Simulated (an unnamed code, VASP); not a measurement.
## Two plane-wave programs on HC20

```xyz
21
Lattice="4.9292 0.0000 0.0000 0.0000 6.8054 0.0000 0.0000 0.0000 22.2347" Properties=species:S:1:pos:R:3 pbc="T T T"
C     1.5393    1.7014    4.0000
C     4.0039    1.7014    4.0000
C     0.3069    1.7014    4.7117
C     2.7715    1.7014    4.7117
C     0.9227    5.1040    5.0675
C     3.3873    5.1040    5.0675
C     2.1549    5.1040    5.7792
C     4.6195    5.1040    5.7792
C     0.3061    1.7014    6.1349
C     2.7708    1.7014    6.1349
C     1.5381    1.7014    6.8283
C     4.0027    1.7014    6.8283
C     2.1546    5.1040    7.3582
C     4.6192    5.1040    7.3582
C     0.9201    5.1040    7.9278
C     3.3847    5.1040    7.9278
C     1.5377    1.7015    8.3169
C     4.0023    1.7015    8.3169
C     0.3064    1.7015    8.9347
C     2.7710    1.7015    8.9347
H     0.7172    1.7015   11.4347
```

Alike in both runs: task single point; functional PBE; dispersion D3(BJ); k mesh 6 × 4 × 1; occupations gaussian, width 0.1 eV; no spin polarisation.

```csv
,VASP,unnamed code
version,VASP 6.6.1,unnamed code
potentials or method,"VASP PAW PBE potentials, release 64 (C, H)","scalar-relativistic, plane waves, PAW"
plane-wave cutoff (eV),520,420
valence electrons in the cell,81,81
```

|  | VASP | unnamed code | unnamed code less VASP |
| --- | --- | --- | --- |
| gap on the k mesh at the Fermi level (eV) | none | none | - |
| rms of the force components (eV/Å) | 1.170 | 1.177 | +0.0068 |

Atom by atom the forces differ by 0.013 eV/Å (rms over components). A gap of «none» marks a metal or a gap that the smearing closes.

Cost of the runs:

- unnamed code: 36 s of wall time on 4 threads of an Arm Neoverse N1, started by `dft run input.yaml --threads 4 --pin off --max-ram 12288MiB --backend cpu --events-out ev --progress --plain --runs-dir out`.

Each time is that of a single run on a shared host, so it is rough. A time includes anything else that the run computed. The unnamed code was a development build.
